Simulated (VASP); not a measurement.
A run of VASP 6.6.1:

INCAR

```
ALGO     = Normal         # electronic algorithm
EDIFF    = 1E-6           # SCF threshold, eV
ENCUT    = 500            # plane-wave cutoff, eV
GGA_COMPAT= F            
ISIF     = 2              # what is computed and relaxed
ISMEAR   = 0              # smearing method
LASPH    = T              # aspherical terms in the spheres
LCHARG   = F              # write CHGCAR
LREAL    = F              # projectors in reciprocal space
LWAVE    = F              # write WAVECAR
NBANDS   = 16             # bands
NELM     = 120            # most SCF steps
PREC     = Accurate       # precision mode
SIGMA    = 0.02           # smearing width, eV
```

Contents of KPOINTS:

```
k-points
0
Gamma
  8 8 8
```

POSCAR

```
CdS
1.0
    0.0000000000      2.8785019883      2.8785019883
    2.8785019883      0.0000000000      2.8785019883
    2.8785019883      2.8785019883      0.0000000000
Cd S
1 1
Direct
    0.0000000000      0.0000000000      0.0000000000
    0.7500000000      0.7500000000      0.7500000000
```

Potentials or basis: VASP PAW LDA potentials, release 64 (Cd, S).

The run is started by

```console
$ cat potpaw_LDA.64/Cd/POTCAR potpaw_LDA.64/S/POTCAR > POTCAR
$ mpirun -np 1 vasp_std > vasp.out
```

Hardware: 1 thread of Intel Xeon 8481C, on a shared host.

How long does it take, and how much memory?

Run time: 24 s on 1 thread of Intel Xeon 8481C, with other jobs on the host, peak memory 0.16 GiB. Counts: scf iterations 13, k points 29.
